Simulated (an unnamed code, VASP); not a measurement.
# PbS: VASP beside the unnamed code

File INCAR:

```
SYSTEM = PbS
PREC = Accurate
ENCUT = 600
EDIFF = 1E-6
ISMEAR = -1
SIGMA = 0.1
LREAL = .FALSE.
LASPH = .TRUE.
NELM = 80
ALGO = Normal
ISIF = 3
LWAVE = .FALSE.
LCHARG = .FALSE.
GGA = PE
IBRION = 2
NSW = 60
EDIFFG = -0.005
```

The input KPOINTS:

```
regular mesh
0
G
  14 14 14
  0 0 0
```

File POSCAR:

```
PbS
1.0
    0.0000000000      2.6934405028      2.6934405028
    2.6934405028      0.0000000000      2.6934405028
    2.6934405028      2.6934405028      0.0000000000
Pb S
1 1
Direct
    0.0000000000      0.0000000000      0.0000000000
    0.5000000000      0.5000000000      0.5000000000
```

Input for the unnamed code:

```yaml
crystal:
  lattice:
    - [0.0, 2.6934405028, 2.6934405028]
    - [2.6934405028, 0.0, 2.6934405028]
    - [2.6934405028, 2.6934405028, 0.0]
  atoms:
    - { symbol: Pb, position: [0.0, 0.0, 0.0] }
    - { symbol: S, position: [0.5, 0.5, 0.5] }
kpoints:
  mp_grid: { grid: [14, 14, 14] }
scf:
  occupations: { method: fermi_dirac, width: 0.1 }
hamiltonian:
  xc: pbe
  pseudopotentials: { kind: paw }
output:
  forces: true
  stress: true
  write_density: true
  write_potential: true
  elf: true
  volumetric_format: npy
relax:
  f_tol: 0.005
  max_steps: 40
  cell: {}
```

Alike in both runs: task relaxation of cell and atoms; functional PBE; k mesh 14 × 14 × 14; occupations fermi-dirac, width 0.1 eV; no spin polarisation.

```csv
,VASP,unnamed code
version,VASP 6.6.1,unnamed code
potentials or method,"VASP PAW PBE potentials, release 64 (Pb_d, S)","PAW with the unnamed code's default frozen-core files, scalar-relativistic"
plane-wave cutoff (eV),600,420
valence electrons in the cell,20,20
```

|  | VASP | unnamed code | unnamed code less VASP |
| --- | --- | --- | --- |
| relaxed volume (Å³/atom) | 27.09 | 27.11 | +0.022 |
| relaxed length of the cell vector where the two differ most in proportion (Å) | 4.247 | 4.249 | +0.0012 |

Neither program's run includes spin-orbit coupling. Noted on VASP's run: the volume moved by over 15 %.

Run times:

|  | VASP | unnamed code |
| --- | --- | --- |
| wall time | not given | 14 s |
| run on | 1 core | 1 thread |
| processor | Intel Xeon 8259CL | Intel Xeon 6975P-C (Granite Rapids) |
| launch command | `mpirun -np 1 vasp_std > vasp.out` | `dft run input.yaml --threads 1 --pin off --max-ram 2048MiB --backend cpu --events-out ev --progress --plain --runs-dir out` |

Each run was timed once on a host shared with other jobs, which can slow it. The unnamed code's time covers its whole relaxation, of 8 steps. The unnamed code was a development build. These times show the scale of the cost.
